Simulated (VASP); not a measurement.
Set up this calculation in VASP 6.6.1, as the native input.

```
Task                   : single point
Functional             : r2SCAN
Potentials or basis    : VASP PAW PBE potentials, release 64 (Cd, S)
Cutoff                 : 550 eV
k mesh                 : 8 × 8 × 8
Occupations            : gaussian, width 0.02 eV
Spin                   : no spin polarisation
Dipole correction      : no
Further INCAR settings : ALGO = Normal; EDIFF = 1e-06; NBANDS = 16
```

The system is CdS.

```xyz
2
Lattice="0.0000 2.9395 2.9395 2.9395 0.0000 2.9395 2.9395 2.9395 0.0000" Properties=species:S:1:pos:R:3 pbc="T T T"
Cd    0.0000    0.0000    0.0000
S     1.4698    1.4698    1.4698
```

The input as run:

POSCAR

```
CdS
1.0
    0.0000000000      2.9395063434      2.9395063434
    2.9395063434      0.0000000000      2.9395063434
    2.9395063434      2.9395063434      0.0000000000
Cd S
1 1
Direct
    0.0000000000      0.0000000000      0.0000000000
    0.2500000000      0.2500000000      0.2500000000
```

INCAR.step1

```
SYSTEM = CdS
PREC = Accurate
ENCUT = 550
ISMEAR = 0
SIGMA = 0.02
LREAL = .False.
LASPH = .True.
NELM = 120
NBANDS = 16
GGA = PE
ALGO = Normal
EDIFF = 1E-5
LWAVE = .True.
LCHARG = .False.
GGA_COMPAT = .False.
```

INCAR.step2

```
SYSTEM = CdS
PREC = Accurate
ENCUT = 550
EDIFF = 1E-6
ISMEAR = 0
SIGMA = 0.02
LREAL = .False.
LASPH = .True.
NELM = 120
ALGO = Normal
ISIF = 2
LWAVE = .False.
LCHARG = .True.
METAGGA = R2SCAN
LMIXTAU = .True.
LELF = .True.
LVHAR = .True.
NBANDS = 16
ISTART = 1
GGA_COMPAT = .False.
```

KPOINTS

```
regular mesh
0
Gamma
  8 8 8
  0 0 0
```

Potentials or basis: VASP PAW PBE potentials, release 64 (Cd, S).

Launch:

```sh
$ cat potpaw_PBE.64/Cd/POTCAR potpaw_PBE.64/S/POTCAR > POTCAR
$ cp INCAR.step1 INCAR
$ mpirun -np 1 vasp_std > vasp.out
$ cp INCAR.step2 INCAR
$ mpirun -np 1 vasp_std > vasp.out
```

Results of the run:

```
Pressure               : 0.3 GPa
Band gap on the k mesh : 1.54 eV
```

Caveat: the PAW data sets were made with another functional, which shifts forces and pressure a little.

Wall time 2.1 min on 1 thread of Intel Xeon 8259CL, with other jobs on the host, peak memory 0.19 GiB.
